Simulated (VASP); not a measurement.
GaSb3, 4 atoms in the cell. It takes space group Im-3m (No. 229, cubic). Conventional cell: a = 6.039 Å, b = 6.039 Å, c = 6.039 Å, α = 90.00°, β = 90.00°, γ = 90.00°. Ga (site symmetry m-3m) has 6 Sb at 3.02 Å within 4.0 Å. Within 4.0 Å of Sb (site symmetry 4/mmm) lie 2 Ga at 3.02 Å and 4 Sb at 3.02 Å. The cell was generated, and may not be a known phase.

```yaml
Program: VASP 6.6.1
Task: single point
Functional: PBE
Potentials_or_basis: VASP PAW PBE potentials, release 64 (Ga_d, Sb)
Cutoff: 500 eV
k_mesh: 8 × 8 × 8
Occupations: gaussian, width 0.1 eV
Spin: no spin polarisation
Dipole_correction: no
Further_INCAR_settings: ALGO = Normal; EDIFF = 1e-06; NBANDS = 22
```

Potentials or basis: VASP PAW PBE potentials, release 64 (Ga_d, Sb).

Run with:

```sh
$ cat potpaw_PBE.64/Ga_d/POTCAR potpaw_PBE.64/Sb/POTCAR > POTCAR
$ mpirun -np 1 vasp_std > vasp.out
```

Hardware: 1 thread of Intel(R) Xeon(R) Processor (Emerald Rapids), on a shared host.

Question: How long does it take, and how much memory?

Answer: Run time: 56 s on 1 thread of Intel(R) Xeon(R) Processor (Emerald Rapids), on a shared host, peak memory 0.27 GiB. Counts: scf iterations 12, k points 29.
